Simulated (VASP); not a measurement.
Set up this calculation in VASP 6.6.1, as the native input.

```yaml
Task: single point
Functional: PBEsol
Potentials_or_basis: VASP PAW PBE potentials, release 64 (Ni, O)
Cutoff: 520 eV
k_mesh: 6 × 6 × 12
Occupations: gaussian, width 0.1 eV
Spin: no spin polarisation
Dipole_correction: no
Further_INCAR_settings: ALGO = Normal; EDIFF = 1e-06; NBANDS = 42
```

The structure of NiO lies in POSCAR:

```
NiO
1.0
    5.5306742471      0.0000000000      0.0000000000
    0.0000000000      5.5306742471      0.0000000000
    0.0000000000      0.0000000000      2.8217807884
Ni O
4 4
Direct
    0.1467248723      0.1467248723      0.5000000000
    0.8532751277      0.8532751277      0.5000000000
    0.6467248723      0.3532751277      0.0000000000
    0.3532751277      0.6467248723      0.0000000000
    0.8039859323      0.1960140677      0.5000000000
    0.1960140677      0.8039859323      0.5000000000
    0.6960140677      0.6960140677      0.0000000000
    0.3039859323      0.3039859323      0.0000000000
```

One way to write it, as run:

INCAR

```
PREC = Accurate
ENCUT = 520
EDIFF = 1E-6
ISMEAR = 0
SIGMA = 0.1
LREAL = False
LASPH = True
NELM = 60
ALGO = Normal
ISIF = 2
LWAVE = False
LCHARG = False
GGA = PS
NBANDS = 42
```

KPOINTS

```
regular mesh
0
Gamma
  6 6 12
```

Potentials or basis: VASP PAW PBE potentials, release 64 (Ni, O).

The run is started by

```console
$ cat potpaw_PBE.64/Ni/POTCAR potpaw_PBE.64/O/POTCAR > POTCAR
$ mpirun -np 1 vasp_std > vasp.out
```

Results of the run:

```yaml
Pressure: 0.4 GPa
Largest_force: 0.021 eV/Å
Band_gap_on_the_k_mesh: zero (bands 32 and 33 overlap by 1.18 eV)
```

Caveat: the PAW data sets were made with another functional, which shifts forces and pressure a little; the run has no spin polarisation; semilocal functionals often make such compounds metallic where correlation or magnetic order opens a gap, which also shifts bond lengths.

Wall time 2.1 min on 1 thread of Intel(R) Xeon(R) 6975P-C (Granite Rapids), on a shared host, peak memory 0.32 GiB.
